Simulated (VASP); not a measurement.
# TaW30 (a cell with a defect) in VASP: single point with PBE

Aim: the single point of TaW30 (a cell with a defect) with PBE.

Program: VASP 6.6.1. These are calculated values, not measurements. Logs are shortened: lines on timing, memory, paths and dates and some standing lists are left out, and cuts for length are marked.

**1. The cell of the first run**

The cell holds a defect, 31 atoms: a = 9.006 Å, b = 9.006 Å, c = 9.006 Å, α = 60.00°, β = 60.00°, γ = 60.00°.

**2. Single point, PBE**

Contents of INCAR:

```
SYSTEM = TaW30
ALGO = Normal
EDIFF = 1E-6
ENCUT = 400
GGA = PE
GGA_COMPAT = .FALSE.
ISIF = 2
ISMEAR = 1
LASPH = .TRUE.
LCHARG = .FALSE.
LREAL = Auto
LWAVE = .FALSE.
NBANDS = 236
NELM = 120
PREC = Accurate
SIGMA = 0.1
```

Contents of KPOINTS:

```
k-points
0
G
  1 1 1
  0 0 0
```

Contents of POSCAR:

```
TaW30
1.0
    0.0000000000      6.3684112200      6.3684112200
    6.3684112200      0.0000000000      6.3684112200
    6.3684112200      6.3684112200      0.0000000000
W Ta
30 1
Direct
   -0.0029564674     -0.0031965587     -0.0028215829
    0.1255133302      0.1251520155      0.1250342468
    0.2521304678      0.2519902444      0.2517562771
    0.0011451836      0.0006929515      0.5024868667
    0.1261510873      0.1259067564      0.6228343087
    0.2439534676      0.2436981449      0.7582738980
    0.3771407682      0.3768969084      0.8651081580
    0.0009951462      0.5023674492      0.0008677989
    0.1260947153      0.6223968370      0.1261620791
    0.2439683064      0.7579195710      0.2440537281
    0.3768137636      0.8648940544      0.3771095988
    0.0089173733      0.4967593000      0.4971438544
    0.1158715219      0.6296511581      0.6299999107
    0.2515535578      0.7478139108      0.7480276219
    0.3716335862      0.8728216988      0.8732795839
    0.5026372182      0.0006534597      0.0009054849
    0.6226834077      0.1257465908      0.1260699054
    0.7584401090      0.2436785952      0.2440491743
    0.8652082615      0.3765783831      0.3771240451
    0.4970617303      0.0086595382      0.4970171351
    0.6299955140      0.1157030340      0.6299700760
    0.7480710393      0.2511860407      0.7479556259
    0.8729893231      0.3714067635      0.8732857863
    0.4972681397      0.4968350646      0.0089405345
    0.6299904892      0.6296557118      0.1163061672
    0.7479132291      0.7475925840      0.2515702810
    0.8731816002      0.8729573685      0.3715379579
    0.6222162582      0.6220460431      0.6218315469
    0.7488501975      0.7487928834      0.7488605612
    0.8771482882      0.8767836760      0.8770492054
    0.4370785591      0.4366677816      0.4373481711
```

Potentials or basis: VASP PAW PBE potentials, release 64 (W_sv, Ta_pv).

Started as:

```bash
cat potpaw_PBE.64/W_sv/POTCAR potpaw_PBE.64/Ta_pv/POTCAR > POTCAR
mpirun -np 1 vasp_gam > vasp.out
```

OUTCAR:

```text
SYSTEM = TaW30
   EDIFF = 1E-6
   ENCUT = 400
   GGA = PE
   ISIF = 2
   ISMEAR = 1
   LASPH = .TRUE.
   LREAL = Auto
   NELM = 120
   PREC = Accurate

 ion  position               nearest neighbor table
   1  0.997  0.997  0.997-  30 2.65  27 2.75   5 2.75  17 2.75   9 2.75  15 2.75  23 2.75   2 2.83
                            18 3.15  10 3.15   6 3.15  14 3.17  22 3.17  26 3.17
   2  0.126  0.125  0.125-   6 2.70  18 2.70  10 2.70  16 2.77   8 2.77   4 2.78   3 2.80   1 2.83
                             7 3.21  11 3.21  19 3.21  15 3.21  23 3.21  27 3.21
   3  0.252  0.252  0.252-   9 2.72  17 2.73   5 2.73   2 2.80   7 2.84  19 2.85  11 2.85  24 3.12
                            12 3.12  20 3.12   8 3.20  16 3.20   4 3.20
   4  0.001  0.001  0.502-   5 2.73  13 2.73  21 2.73  30 2.75  11 2.76  19 2.77   2 2.78  27 2.84
                            14 3.16  22 3.16  18 3.19  10 3.19   3 3.20  29 3.21
   5  0.126  0.126  0.623-   4 2.73  12 2.73  20 2.73   3 2.73   6 2.73   1 2.75  22 2.78  14 2.78
                            15 3.16  23 3.16  30 3.17  19 3.23  11 3.23
   6  0.244  0.244  0.758-   2 2.70  31 2.72  15 2.73  23 2.73   5 2.73   7 2.75  13 2.84  21 2.84
                             1 3.15  12 3.16  20 3.16   8 3.19  16 3.19
   7  0.377  0.377  0.865-  14 2.73  22 2.73   6 2.75   8 2.77  16 2.77  24 2.83   3 2.84  28 3.12
                            21 3.16  13 3.16   2 3.21  17 3.23   9 3.23  31 3.40
   8  0.001  0.502  0.001-   9 2.72  13 2.73  25 2.73  30 2.75   7 2.77  19 2.77   2 2.77  23 2.84
                            26 3.16  14 3.16  18 3.19   6 3.19   3 3.20  29 3.21
   9  0.126  0.622  0.126-   3 2.72   8 2.72  12 2.73  24 2.73  10 2.73   1 2.75  14 2.78  26 2.78
[... 29 lines left out ...]
  24  0.497  0.497  0.009-  17 2.73   9 2.73  25 2.75  23 2.76  15 2.77   7 2.83  28 2.85   3 3.12
                            10 3.16  18 3.16  29 3.21  14 3.23  22 3.23  31 3.40
  25  0.630  0.630  0.116-  29 2.70  31 2.71  16 2.73   8 2.73  26 2.73  24 2.75  18 2.84  10 2.84
                            30 3.15  19 3.16  11 3.16  23 3.19  15 3.19
  26  0.748  0.748  0.252-  28 2.72  27 2.73  19 2.73  11 2.73  25 2.73  30 2.75  17 2.78   9 2.78
                             8 3.16  16 3.16   1 3.17  20 3.23  12 3.23
  27  0.873  0.873  0.372-  26 2.73  18 2.73  10 2.73   1 2.75  20 2.77  12 2.77  29 2.77   4 2.84
                             9 3.16  17 3.16  13 3.19  21 3.19  28 3.20   2 3.21
  28  0.622  0.622  0.622-  26 2.72  14 2.73  22 2.73  29 2.80  20 2.84  12 2.84  24 2.85  11 3.12
                            19 3.12   7 3.12  27 3.20  15 3.20  23 3.20
  29  0.749  0.749  0.749-  21 2.70  13 2.70  25 2.70  15 2.77  27 2.77  23 2.78  28 2.80  30 2.83
                            24 3.21  20 3.21  12 3.21  16 3.21   8 3.21   4 3.21
  30  0.877  0.877  0.877-   1 2.65   8 2.75  14 2.75  22 2.75  16 2.75   4 2.75  26 2.75  29 2.83
                            13 3.15  21 3.15  25 3.15  17 3.17   9 3.17   5 3.17
  31  0.437  0.437  0.437-  21 2.71  13 2.71  25 2.71   6 2.72  18 2.72  10 2.72   7 3.40  19 3.40
                            11 3.40  20 3.40  12 3.40  24 3.40

  LATTYP: Found a face centered cubic cell.
 ALAT       =    12.7368224400

  Lattice vectors:

 A1 = (   0.0000000000,   6.3684112200,   6.3684112200)
 A2 = (   6.3684112200,   0.0000000000,   6.3684112200)
 A3 = (   6.3684112200,   6.3684112200,   0.0000000000)

Analysis of symmetry for initial positions (statically):
=====================================================================
 Subroutine PRICEL returns:
 Original cell was already a primitive cell.

 Routine SETGRP: Setting up the symmetry group for a
 face centered cubic supercell.

 Subroutine GETGRP returns: Found  1 space group operations
 (whereof  1 operations were pure point group operations)
 out of a pool of 48 trial point group operations.

The static configuration has the point symmetry C_1 .

Analysis of symmetry for dynamics (positions and initial velocities):
=====================================================================
 Subroutine PRICEL returns:
 Original cell was already a primitive cell.

 Routine SETGRP: Setting up the symmetry group for a
 face centered cubic supercell.

 Subroutine GETGRP returns: Found  1 space group operations
 (whereof  1 operations were pure point group operations)
 out of a pool of 48 trial point group operations.

The dynamic configuration has the point symmetry C_1 .

 Subroutine INISYM returns: Found  1 space group operations
 (whereof  1 operations are pure point group operations),
 and found     1 'primitive' translations

----------------------------------------------------------------------------------------

                                     Primitive cell

  volume of cell :     516.5630

  direct lattice vectors                    reciprocal lattice vectors
[... 81 lines left out ...]

 Generating k-lattice:

  Cartesian coordinates                     Fractional coordinates (reciprocal lattice)
    -0.078512518  0.078512518  0.078512518     1.000000000  0.000000000  0.000000000
     0.078512518 -0.078512518  0.078512518     0.000000000  1.000000000  0.000000000
     0.078512518  0.078512518 -0.078512518     0.000000000  0.000000000  1.000000000

  Length of vectors
     0.135987670  0.135987670  0.135987670

  Shift w.r.t. Gamma in fractional coordinates (k-lattice)
     0.000000000  0.000000000  0.000000000

 Subroutine IBZKPT returns following result:
 ===========================================

 Found      1 irreducible k-points:

 Following reciprocal coordinates:
            Coordinates               Weight
  0.000000  0.000000  0.000000      1.000000
   k-points           NKPTS =      1   k-points in BZ     NKDIM =      1   number of bands    NBANDS=    236
   number of dos      NEDOS =    301   number of ions     NIONS =     31
   total plane-waves  NPLWV = 216000
   dimension x,y,z NGX =    60 NGY =   60 NGZ =   60
   dimension x,y,z NGXF=   120 NGYF=  120 NGZF=  120
   ions per type =              30   1
   NGX,Y,Z   is equivalent  to a cutoff of  11.08, 11.08, 11.08 a.u.
   NGXF,Y,Z  is equivalent  to a cutoff of  22.15, 22.15, 22.15 a.u.
 SYSTEM =  TaW30
   PREC   = accura    normal or accurate (medium, high low for compatibility)
   ISTART =      0    job   : 0-new  1-cont  2-samecut
   ICHARG =      2    charge: 1-file 2-atom 10-const
   ISPIN  =      1    spin polarized calculation?
   LNONCOLLINEAR =      F non collinear calculations
   LSORBIT =      F    spin-orbit coupling
   LASPH  =      T    aspherical Exc in radial PAW
   ENCUT  =  400.0 eV  29.40 Ry    5.42 a.u.  14.69 14.69 14.69*2*pi/ulx,y,z
   NELM   =    120;   NELMIN=  2; NELMDL= -5     # of ELM steps
   EDIFF  = 0.1E-05   stopping-criterion for ELM
   LREAL  =      T    real-space projection
   EDIFFG = 0.1E-04   stopping-criterion for IOM
   NSW    =      0    number of steps for IOM
   IBRION =     -1    ionic relax: 0-MD 1-quasi-New 2-CG
   NFREE  =      0    steps in history (QN), initial steepest desc. (CG)
   ISIF   =      2    stress and relaxation
   ISYM   =      2    0-nonsym 1-usesym 2-fastsym
   POTIM  = 0.5000    time-step for ionic-motion
   TEBEG  =    0.0;   TEEND  =   0.0 temperature during run
   PSTRESS=    0.0 pullay stress
   NELECT =     431.0000    total number of electrons
   NUPDOWN=      -1.0000    fix difference up-down
   EMIN   =  10.00;   EMAX   =-10.00  energy-range for DOS
   EFERMI =   0.00;   METHOD = LEGACY
   ISMEAR =     1;   SIGMA  =   0.10  broadening in eV -4-tet -1-fermi 0-gaus
   EFERMI_NEDOS =   21; number of points for ismear=-14 and -15
   IALGO  =     38    algorithm
   IMIX   =      4    mixing-type and parameters
     AMIX     =   0.40;   BMIX     =  1.00
     AMIX_MAG =   1.60;   BMIX_MAG =  1.00
  volume/ion in A,a.u.               =      16.66       112.45
  Fermi-wavevector in a.u.,A,eV,Ry     =   1.541202  2.912449 32.317957  2.375303
  Thomas-Fermi vector in A             =   2.647181
   LORBIT       =      0    0 simple, 1 ext, 2 COOP (PROOUT), +10 PAW based schemes
   GGA     = PE    functional components
   LHFCALC =     F    Hartree Fock is set to
   AEXX    =    0.0000 exact exchange contribution
   IVDW    =     0    specifies the selected vdW correction
   LEPSILON=     F    determine dielectric tensor
   LRPA    =     F    only Hartree local field effects (RPA)
 non-spin polarized calculation
 Methfessel and Paxton  Order N= 1 SIGMA  =   0.10
  energy-cutoff  :      400.00
  volume of cell :      516.56
 maximum number of plane-waves:      4689
 NGX is ok and might be reduce to    60
   NGX = 29   NGY = 29   NGZ = 29

 number of electron     431.0000007 magnetization

 Free energy of the ion-electron system (eV)
  ---------------------------------------------------
  ext. energy  EPLUGINS =         0.00000000
  ---------------------------------------------------
  free energy    TOTEN  =      -402.45070803 eV

  energy without entropy =     -402.40406166  energy(sigma->0) =     -402.43515924

 E-fermi :  10.7298     XC(G=0): -13.2930

 val. band max:       10.6953734466   @ k =   0.0000   0.0000   0.0000
 cond. band min:      10.7910934634   @ k =   0.0000   0.0000   0.0000
 fundamental gap:      0.0957200168
 Fermi energy:        10.7298102270

 k-point     1 :       0.0000    0.0000    0.0000
  band No.  band energies     occupation
      1     -63.5587      2.00000
      2     -63.5076      2.00000
      3     -63.4851      2.00000
      4     -63.4746      2.00000
      5     -63.4417      2.00000
      6     -63.4254      2.00000
[... 219 lines left out ...]
    226      11.9369     -0.00000
    227      11.9386     -0.00000
 [bands above 227 left out]

------------------------ aborting loop because EDIFF is reached ----------------------------------------

  FORCE on cell =-STRESS in cart. coord.  units (eV):
  Direction    XX          YY          ZZ          XY          YZ          ZX
  --------------------------------------------------------------------------------------
  -------------------------------------------------------------------------------------
  Total      -32.6992598    -32.8169644    -32.9381818      1.0321978      1.0717651      1.0449871
  in kB     -101.4203752   -101.7854487   -102.1614181      3.2014756      3.3241982      3.2411433
  external PRESSURE =    -101.7890807 kB  Pullay stress =       0.0000000 kB

 VOLUME and BASIS-vectors are now :
 -----------------------------------------------------------------------------
  energy-cutoff  :      400.00
  volume of cell :      516.56
      direct lattice vectors                 reciprocal lattice vectors
     0.000000000  6.368411220  6.368411220    -0.078512518  0.078512518  0.078512518
     6.368411220  0.000000000  6.368411220     0.078512518 -0.078512518  0.078512518
     6.368411220  6.368411220  0.000000000     0.078512518  0.078512518 -0.078512518

 POSITION                                       TOTAL-FORCE (eV/Angst)
 -----------------------------------------------------------------------------------
     12.69850     12.70003     12.69764        -0.007505     -0.002922      0.008772
      1.59329      1.59559      1.59634         0.010227      0.003818     -0.024231
      3.20806      3.20896      3.21045         0.017554      0.027494     -0.000564
      3.20446      3.20734      0.01171         0.007209     -0.002193      0.005714
      4.76829      4.76985      1.60521        -0.024861     -0.023239     -0.007225
      6.38097      6.38260      3.10557         0.001257     -0.000990      0.011908
[... 23 lines left out ...]
     11.16913     11.17145     11.16976        -0.002146     -0.010781     -0.006010
      5.56609      5.56871      5.56438         0.002442     -0.006474      0.021530
 -----------------------------------------------------------------------------------
    total drift:                               -0.010262     -0.005604     -0.015539

  FREE ENERGIE OF THE ION-ELECTRON SYSTEM (eV)
  ---------------------------------------------------
  free  energy   TOTEN  =      -402.4507080263 eV

  energy  without entropy=     -402.4040616578  energy(sigma->0) =     -402.43515924
```

Wall time 7.8 min (1 thread of Intel Xeon 8259CL, shared host); peak memory 0.49 GiB.

What came out:

| Property | Result |
| --- | --- |
| Free energy | -402.4507 eV |
| Pressure | -10.2 GPa |
| Largest force | 0.047 eV/Å |
| Band gap on the k mesh | zero (an odd number of electrons rules out a gap without spin polarisation) |

Forces on the atoms (eV/Å):
```
W   -0.008 -0.003  0.009
W    0.010  0.004 -0.024
W    0.018  0.027 -0.001
W    0.007 -0.002  0.006
W   -0.025 -0.023 -0.007
W    0.001 -0.001  0.012
W   -0.016 -0.014 -0.004
W   -0.001  0.024 -0.005
W   -0.010 -0.004 -0.009
W    0.003  0.010  0.002
W   -0.020  0.008  0.002
W    0.003  0.010  0.018
W    0.024 -0.009 -0.003
W   -0.006  0.004 -0.002
W   -0.013  0.000  0.007
W    0.024 -0.003 -0.002
W    0.005 -0.005 -0.005
W    0.012 -0.008 -0.007
W    0.001 -0.017  0.002
W    0.018  0.002  0.019
W   -0.014  0.027 -0.008
W    0.011  0.000  0.006
W   -0.007 -0.005  0.008
W    0.019  0.011 -0.011
W   -0.025 -0.027  0.029
W    0.006  0.007  0.014
W    0.006  0.008 -0.016
W   -0.011 -0.006 -0.033
W   -0.012  0.004 -0.014
W   -0.002 -0.011 -0.006
Ta   0.002 -0.006  0.022
```

Stress tensor (GPa, compression positive):
```
-10.14   0.32   0.32
  0.32 -10.18   0.33
  0.32   0.33 -10.22
```

Levels at points of the mesh, in eV from the Fermi level:
```csv
k point,band 213,band 214,band 215,band 216,band 217,band 218,band 219,band 220
"(0.00, 0.00, 0.00)",-0.39,-0.05,-0.04,-0.03,0.06,0.21,0.21,0.49
```

Caveat: the k points lie up to 0.85 Å⁻¹ apart, too coarse for converged energies and pressures of a metal; spin-orbit coupling is left out, which moves the levels of the heavy elements.
